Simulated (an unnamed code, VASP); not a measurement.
# PtS2: VASP beside the unnamed code

```
Pt S
1.0
     3.54320    0.00000    0.00000
    -1.77160    3.06850    0.00000
     0.00000    0.00000    5.03880
Pt S
1 2
Cartesian
  0.0000 0.0000 0.0000
  0.0000 2.0457 1.5597
  1.7716 1.0228 3.7791
```

Alike in both runs: task single point; functional PBE; k mesh 12 × 12 × 8; occupations gaussian, width 0.05 eV; no spin polarisation.

|  | VASP | unnamed code |
| --- | --- | --- |
| version | VASP 6.6.1 | unnamed code |
| potentials or method | VASP PAW PBE potentials, release 64 (Pt, S) | scalar-relativistic, plane waves, PAW |
| plane-wave cutoff (eV) | 520 | 420 |
| valence electrons in the cell | 22 | 30 |

VASP gave:

- gap on the k mesh at the Fermi level (eV): none
- pressure (GPa): -5.9
- traceless stress, the component that is largest in VASP (GPa): -5.17
- rms of the force components (eV/Å): 1.087

What did the unnamed code give for the same quantities?

gap on the k mesh at the Fermi level (eV): none; pressure (GPa): -5.5; traceless stress, the component that is largest in VASP (GPa): -5.26; rms of the force components (eV/Å): 1.078.

Atom by atom the forces differ by 0.014 eV/Å (rms over components). A gap of «none» marks a metal or a gap that the smearing closes. VASP's potentials hold 22 valence electrons a cell and the unnamed code's 30, so a difference there can come from the potentials and not from the codes.

Spin-orbit coupling is off throughout.

Cost of the runs:

|  | VASP | unnamed code |
| --- | --- | --- |
| wall time | not given | 7.6 s |
| run on | 1 core | 1 thread |
| processor | AMD EPYC 9R45 (Zen 5) | AMD EPYC 7R43 (Zen 3) |
| launch command | `mpirun -np 1 vasp_std > vasp.out` | `dft run input.yaml --threads 1 --pin off --max-ram 2560MiB --backend cpu --events-out ev --progress --plain --runs-dir out` |

Each time is that of a single run on a shared host, so it is rough. A time includes anything else that the run computed. The unnamed code was a development build. These times show the scale of the cost.
